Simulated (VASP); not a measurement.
# CaO (P1) in VASP: single point with PBEsol

Aim: the single point of CaO with PBEsol.

All numbers are computed with VASP 6.6.1; they aren't measurements. Logs are shortened: lines on timing, memory, paths and dates and some standing lists are left out, and cuts for length are marked.

## 1. The cell of the first run

The typed cell holds 16 atoms: a = 6.757 Å, b = 6.757 Å, c = 6.757 Å, α = 60.00°, β = 60.00°, γ = 60.00°.

## 2. Single point, PBEsol

Input file INCAR:

```
SYSTEM = CaO
PREC = Accurate
ENCUT = 520
EDIFF = 1E-6
ISMEAR = -1
SIGMA = 0.026
LREAL = Auto
LASPH = .True.
NELM = 60
ALGO = Normal
ISIF = 2
LWAVE = .False.
LCHARG = .False.
GGA = PS
NBANDS = 78
```

Input file KPOINTS:

```
regular mesh
0
Gamma
  2 2 2
  0 0 0
```

Input file POSCAR:

```
CaO
1.0
    0.0000000000      4.7777030000      4.7777030000
    4.7777030000      0.0000000000      4.7777030000
    4.7777030000      4.7777030000      0.0000000000
Ca O
8 8
Direct
    0.0004179833      0.0037199885      0.0011181105
    0.0034195303     -0.0085424942      0.5051129172
    0.0001061179      0.5105658514     -0.0082407801
   -0.0012726827      0.4909104856      0.5024656200
    0.4940780120     -0.0008211059      0.0012129260
    0.4989214482     -0.0020808116      0.5037451051
    0.5160376231      0.4872620797     -0.0018790410
    0.4846292245      0.5066132198      0.4959290061
    0.2644371155      0.2443801969      0.2509814863
    0.2563546750      0.2508817522      0.7370649662
    0.2450210907      0.7582614491      0.2554849056
    0.2631959333      0.7449877064      0.7469231553
    0.7383285441      0.2660867576      0.2628973588
    0.7419161467      0.2434904388      0.7731269608
    0.7585361627      0.7650859629      0.2309954177
    0.7735183623      0.7501669735      0.7379414334
```

Potentials or basis: VASP PAW PBE potentials, release 64 (Ca_sv, O).

Run with:

```sh
$ cat potpaw_PBE.64/Ca_sv/POTCAR potpaw_PBE.64/O/POTCAR > POTCAR
$ mpirun -np 1 vasp_std > vasp.out
```

OUTCAR:

```text
SYSTEM = CaO
   PREC = Accurate
   ENCUT = 520
   EDIFF = 1E-6
   ISMEAR = -1
   LREAL = Auto
   LASPH = .True.
   NELM = 60
   ISIF = 2
   GGA = PS

 ion  position               nearest neighbor table
   1  0.000  0.004  0.001-  15 2.30  14 2.33  11 2.38  10 2.41  12 2.45  13 2.50
   2  0.003  0.991  0.505-  16 2.25  11 2.31  12 2.40  13 2.43   9 2.46  14 2.49
   3  0.000  0.511  0.992-  16 2.30  15 2.36  12 2.38  13 2.42  10 2.46   9 2.50
   4  0.999  0.491  0.502-  10 2.35  16 2.37   9 2.38  14 2.41  15 2.45  11 2.46
   5  0.494  0.999  0.001-  11 2.34  14 2.35  15 2.37   9 2.37  10 2.40  16 2.45
   6  0.499  0.998  0.504-  10 2.32   9 2.33  12 2.34  15 2.42  13 2.43  16 2.44
[... 8 lines left out ...]
  15  0.759  0.765  0.231-   1 2.30   3 2.36   5 2.37   6 2.42   4 2.45   8 2.54
  16  0.774  0.750  0.738-   2 2.25   3 2.30   4 2.37   6 2.44   5 2.45   7 2.49

  LATTYP: Found a face centered cubic cell.
 ALAT       =     9.5554060000

  Lattice vectors:

 A1 = (   0.0000000000,   4.7777030000,   4.7777030000)
 A2 = (   4.7777030000,   0.0000000000,   4.7777030000)
 A3 = (   4.7777030000,   4.7777030000,   0.0000000000)

Analysis of symmetry for initial positions (statically):
=====================================================================
 Subroutine PRICEL returns:
 Original cell was already a primitive cell.

 Routine SETGRP: Setting up the symmetry group for a
 face centered cubic supercell.

 Subroutine GETGRP returns: Found  1 space group operations
 (whereof  1 operations were pure point group operations)
 out of a pool of 48 trial point group operations.

The static configuration has the point symmetry C_1 .

Analysis of symmetry for dynamics (positions and initial velocities):
=====================================================================
 Subroutine PRICEL returns:
 Original cell was already a primitive cell.

 Routine SETGRP: Setting up the symmetry group for a
 face centered cubic supercell.

 Subroutine GETGRP returns: Found  1 space group operations
 (whereof  1 operations were pure point group operations)
 out of a pool of 48 trial point group operations.

The dynamic configuration has the point symmetry C_1 .

 Subroutine INISYM returns: Found  1 space group operations
 (whereof  1 operations are pure point group operations),
 and found     1 'primitive' translations

----------------------------------------------------------------------------------------

                                     Primitive cell

  volume of cell :     218.1160

  direct lattice vectors                    reciprocal lattice vectors
     0.000000000  4.777703000  4.777703000    -0.104652801  0.104652801  0.104652801
     4.777703000  0.000000000  4.777703000     0.104652801 -0.104652801  0.104652801
     4.777703000  4.777703000  0.000000000     0.104652801  0.104652801 -0.104652801

  length of vectors
     6.756692380  6.756692380  6.756692380     0.181263968  0.181263968  0.181263968

  position of ions in fractional coordinates (direct lattice)
     0.000417983  0.003719989  0.001118111
     0.003419530  0.991457506  0.505112917
     0.000106118  0.510565851  0.991759220
     0.998727317  0.490910486  0.502465620
     0.494078012  0.999178894  0.001212926
     0.498921448  0.997919188  0.503745105
[... 8 lines left out ...]
     0.758536163  0.765085963  0.230995418
     0.773518362  0.750166974  0.737941433

  ion indices of the primitive-cell ions
   primitive index   ion index
                 1           1
                 2           2
                 3           3
                 4           4
                 5           5
                 6           6
[... 8 lines left out ...]
                15          15
                16          16

----------------------------------------------------------------------------------------

 KPOINTS: regular mesh

Automatic generation of k-mesh.
 Grid dimensions read from file:
 generate k-points for:    2    2    2

 Generating k-lattice:

  Cartesian coordinates                     Fractional coordinates (reciprocal lattice)
    -0.052326400  0.052326400  0.052326400     0.500000000  0.000000000  0.000000000
     0.052326400 -0.052326400  0.052326400     0.000000000  0.500000000  0.000000000
     0.052326400  0.052326400 -0.052326400     0.000000000  0.000000000  0.500000000

  Length of vectors
     0.090631984  0.090631984  0.090631984

  Shift w.r.t. Gamma in fractional coordinates (k-lattice)
     0.000000000  0.000000000  0.000000000

 Subroutine IBZKPT returns following result:
 ===========================================

 Found      8 irreducible k-points:

 Following reciprocal coordinates:
            Coordinates               Weight
  0.000000  0.000000  0.000000      1.000000
  0.500000  0.000000  0.000000      1.000000
  0.000000  0.500000  0.000000      1.000000
  0.000000  0.000000  0.500000      1.000000
  0.500000  0.500000  0.500000      1.000000
  0.500000  0.500000  0.000000      1.000000
  0.000000  0.500000  0.500000      1.000000
  0.500000  0.000000  0.500000      1.000000
   k-points           NKPTS =      8   k-points in BZ     NKDIM =      8   number of bands    NBANDS=     78
   number of dos      NEDOS =    301   number of ions     NIONS =     16
   total plane-waves  NPLWV = 125000
   dimension x,y,z NGX =    50 NGY =   50 NGZ =   50
   dimension x,y,z NGXF=   100 NGYF=  100 NGZF=  100
   ions per type =               8   8
   NGX,Y,Z   is equivalent  to a cutoff of  12.30, 12.30, 12.30 a.u.
   NGXF,Y,Z  is equivalent  to a cutoff of  24.60, 24.60, 24.60 a.u.
 SYSTEM =  CaO
   PREC   = accura    normal or accurate (medium, high low for compatibility)
   ISTART =      0    job   : 0-new  1-cont  2-samecut
   ICHARG =      2    charge: 1-file 2-atom 10-const
   ISPIN  =      1    spin polarized calculation?
   LNONCOLLINEAR =      F non collinear calculations
   LSORBIT =      F    spin-orbit coupling
   LASPH  =      T    aspherical Exc in radial PAW
   ENCUT  =  520.0 eV  38.22 Ry    6.18 a.u.  12.56 12.56 12.56*2*pi/ulx,y,z
   NELM   =     60;   NELMIN=  2; NELMDL= -5     # of ELM steps
   EDIFF  = 0.1E-05   stopping-criterion for ELM
   LREAL  =      T    real-space projection
   EDIFFG = 0.1E-04   stopping-criterion for IOM
   NSW    =      0    number of steps for IOM
   IBRION =     -1    ionic relax: 0-MD 1-quasi-New 2-CG
   NFREE  =      0    steps in history (QN), initial steepest desc. (CG)
   ISIF   =      2    stress and relaxation
   ISYM   =      2    0-nonsym 1-usesym 2-fastsym
   POTIM  = 0.5000    time-step for ionic-motion
   TEBEG  =    0.0;   TEEND  =   0.0 temperature during run
   PSTRESS=    0.0 pullay stress
   NELECT =     128.0000    total number of electrons
   NUPDOWN=      -1.0000    fix difference up-down
   EMIN   =  10.00;   EMAX   =-10.00  energy-range for DOS
   EFERMI =   0.00;   METHOD = LEGACY
   ISMEAR =    -1;   SIGMA  =   0.03  broadening in eV -4-tet -1-fermi 0-gaus
   EFERMI_NEDOS =   21; number of points for ismear=-14 and -15
   IALGO  =     38    algorithm
   IMIX   =      4    mixing-type and parameters
     AMIX     =   0.40;   BMIX     =  1.00
     AMIX_MAG =   1.60;   BMIX_MAG =  1.00
  volume/ion in A,a.u.               =      13.63        91.99
  Fermi-wavevector in a.u.,A,eV,Ry     =   1.370616  2.590088 25.559730  1.878587
  Thomas-Fermi vector in A             =   2.496386
   LORBIT       =      0    0 simple, 1 ext, 2 COOP (PROOUT), +10 PAW based schemes
   GGA     = PS    functional components
   LHFCALC =     F    Hartree Fock is set to
   AEXX    =    0.0000 exact exchange contribution
   IVDW    =     0    specifies the selected vdW correction
   LEPSILON=     F    determine dielectric tensor
   LRPA    =     F    only Hartree local field effects (RPA)
 non-spin polarized calculation
  energy-cutoff  :      520.00
  volume of cell :      218.12
 maximum number of plane-waves:      5961
   NGX = 25   NGY = 25   NGZ = 25

 number of electron     127.9999999 magnetization

 Free energy of the ion-electron system (eV)
  ---------------------------------------------------
  ext. energy  EPLUGINS =         0.00000000
  ---------------------------------------------------
  free energy    TOTEN  =      -106.87041968 eV

  energy without entropy =     -106.87041968  energy(sigma->0) =     -106.87041968

 E-fermi :   3.0108     XC(G=0): -10.8176

 val. band max:        2.3011986138   @ k =   0.0000   0.0000   0.0000
 cond. band min:       5.8673004858   @ k =   0.0000   0.0000   0.0000
 fundamental gap:      3.5661018720
 Fermi energy:         3.0108141050

 k-point     1 :       0.0000    0.0000    0.0000
  band No.  band energies     occupation
      1     -35.0663      2.00000
      2     -34.9946      2.00000
      3     -34.9324      2.00000
      4     -34.8778      2.00000
      5     -34.8649      2.00000
      6     -34.8276      2.00000
[... 68 lines left out ...]
     75       9.3860      0.00000
     76      10.0692      0.00000

 k-point     2 :       0.5000    0.0000    0.0000
  band No.  band energies     occupation
      1     -35.0525      2.00000
      2     -34.9901      2.00000
      3     -34.9222      2.00000
      4     -34.9002      2.00000
      5     -34.8533      2.00000
      6     -34.8393      2.00000
[... 68 lines left out ...]
     75       9.4343      0.00000
     76       9.4919      0.00000

 k-point     3 :       0.0000    0.5000    0.0000
  band No.  band energies     occupation
      1     -35.0494      2.00000
      2     -34.9897      2.00000
      3     -34.9437      2.00000
      4     -34.8722      2.00000
      5     -34.8662      2.00000
      6     -34.8336      2.00000
[... 68 lines left out ...]
     75       9.4565      0.00000
     76       9.4846      0.00000

 k-point     4 :       0.0000    0.0000    0.5000
  band No.  band energies     occupation
      1     -35.0420      2.00000
      2     -35.0081      2.00000
      3     -34.9287      2.00000
      4     -34.8720      2.00000
      5     -34.8663      2.00000
      6     -34.8362      2.00000
[... 68 lines left out ...]
     75       9.4322      0.00000
     76       9.4882      0.00000

 k-point     5 :       0.5000    0.5000    0.5000
  band No.  band energies     occupation
      1     -35.0445      2.00000
      2     -35.0036      2.00000
      3     -34.9306      2.00000
      4     -34.8744      2.00000
      5     -34.8676      2.00000
      6     -34.8337      2.00000
[... 68 lines left out ...]
     75       9.4576      0.00000
     76       9.4893      0.00000

 k-point     6 :       0.5000    0.5000    0.0000
  band No.  band energies     occupation
      1     -35.0449      2.00000
      2     -34.9902      2.00000
      3     -34.9381      2.00000
      4     -34.8716      2.00000
      5     -34.8610      2.00000
      6     -34.8516      2.00000
[... 68 lines left out ...]
     75       8.9524      0.00000
     76       9.0680      0.00000

 k-point     7 :       0.0000    0.5000    0.5000
  band No.  band energies     occupation
      1     -35.0406      2.00000
      2     -35.0008      2.00000
      3     -34.9285      2.00000
      4     -34.8758      2.00000
      5     -34.8639      2.00000
      6     -34.8477      2.00000
[... 68 lines left out ...]
     75       8.9825      0.00000
     76       9.0220      0.00000

 k-point     8 :       0.5000    0.0000    0.5000
  band No.  band energies     occupation
      1     -35.0405      2.00000
      2     -35.0017      2.00000
      3     -34.9251      2.00000
      4     -34.8846      2.00000
      5     -34.8652      2.00000
      6     -34.8272      2.00000
[... 68 lines left out ...]
     75       9.0000      0.00000
     76       9.0513      0.00000
 [bands above 76 left out]

------------------------ aborting loop because EDIFF is reached ----------------------------------------

  FORCE on cell =-STRESS in cart. coord.  units (eV):
  Direction    XX          YY          ZZ          XY          YZ          ZX
  --------------------------------------------------------------------------------------
  -------------------------------------------------------------------------------------
  Total        1.3201368      0.7754511      0.9842205     -0.1132347     -0.1910627     -0.0807622
  in kB        9.6971046      5.6960992      7.2296214     -0.8317693     -1.4034571     -0.5932415
  external PRESSURE =       7.5409417 kB  Pullay stress =       0.0000000 kB

 VOLUME and BASIS-vectors are now :
 -----------------------------------------------------------------------------
  energy-cutoff  :      520.00
  volume of cell :      218.12
      direct lattice vectors                 reciprocal lattice vectors
     0.000000000  4.777703000  4.777703000    -0.104652801  0.104652801  0.104652801
     4.777703000  0.000000000  4.777703000     0.104652801 -0.104652801  0.104652801
     4.777703000  4.777703000  0.000000000     0.104652801  0.104652801 -0.104652801

 POSITION                                       TOTAL-FORCE (eV/Angst)
 -----------------------------------------------------------------------------------
      0.02312      0.00734      0.01977        -0.101820      0.177149     -0.237239
      7.15017      2.42962      4.75323         0.392692     -0.382684      0.421092
      7.17766      4.73884      2.43984         0.150471      0.568330     -0.145495
      4.74606      7.17225      7.11705        -0.093418     -0.342846      0.330527
      4.77958      2.36635      7.13434         0.079031      0.236155      0.443014
      7.17451      4.79044      7.15146        -0.333990      0.023881      0.313458
[... 8 lines left out ...]
      4.75898      4.72769      7.27941         0.005692      0.358628     -0.572950
      7.10974      7.22131      7.27972         0.145634     -0.217698     -0.768512
 -----------------------------------------------------------------------------------
    total drift:                                0.005124     -0.004069      0.001925

  FREE ENERGIE OF THE ION-ELECTRON SYSTEM (eV)
  ---------------------------------------------------
  free  energy   TOTEN  =      -106.8704196753 eV

  energy  without entropy=     -106.8704196753  energy(sigma->0) =     -106.87041968
```

Wall time 8 min (1 thread of AMD EPYC 7R43 (Zen 3), shared host); peak memory 0.35 GiB.

Results:

* Free energy: -106.8704 eV
* Pressure: 0.8 GPa
* Largest force: 0.847 eV/Å
* Band gap on the k mesh: 3.57 eV

Forces in eV/Å, atoms in the order of the input:
```
Ca  -0.102  0.177 -0.237
Ca   0.393 -0.383  0.421
Ca   0.150  0.568 -0.145
Ca  -0.093 -0.343  0.331
Ca   0.079  0.236  0.443
Ca  -0.334  0.024  0.313
Ca   0.567 -0.399 -0.252
Ca  -0.048  0.681  0.367
O    0.161 -0.412 -0.236
O    0.415  0.102 -0.329
O   -0.335 -0.157 -0.059
O    0.321 -0.083 -0.083
O   -0.786  0.135  0.220
O   -0.539 -0.288  0.587
O    0.006  0.359 -0.573
O    0.146 -0.218 -0.769
```

Caveat: the k points lie up to 0.57 Å⁻¹ apart; the atoms stand as in a frame of molecular dynamics; the PAW data sets were made with another functional, which shifts forces and pressure a little.
